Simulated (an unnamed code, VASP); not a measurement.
## One calculation of ZrS2, two programs

```
Zr S
1.0
     3.68782   -0.05330    0.02845
    -1.89007    3.27856    0.01284
     0.04655    0.05114    5.99622
Zr S
1 2
Direct
  0.95336 0.98053 0.99040
  0.71437 0.35863 0.77714
  0.35927 0.64278 0.24245
```

Alike in both runs: task single point; functional PBE; k mesh 4 × 4 × 2; no spin polarisation.

|  | VASP | unnamed code |
| --- | --- | --- |
| version | VASP 6.6.1 | unnamed code |
| potentials or method | VASP PAW PBE potentials, release 64 (Zr_sv, S), cutoff 500 eV | plane waves, PAW |
| occupations | gaussian, width 0.01 eV | fixed |
| valence electrons in the cell | 24 | 24 |

```csv
,VASP,unnamed code,unnamed code less VASP
pressure (GPa),3.9,4.0,+0.03
"traceless stress, the component that is largest in VASP (GPa)",1.57,1.54,-0.027
rms of the force components (eV/Å),0.796,0.794,-0.0023
```

Atom by atom the forces differ by 0.004 eV/Å (rms over components). The unnamed code's warnings: stress scf threshold loose.

The k mesh is coarse, so the values compare programs but aren't converged.
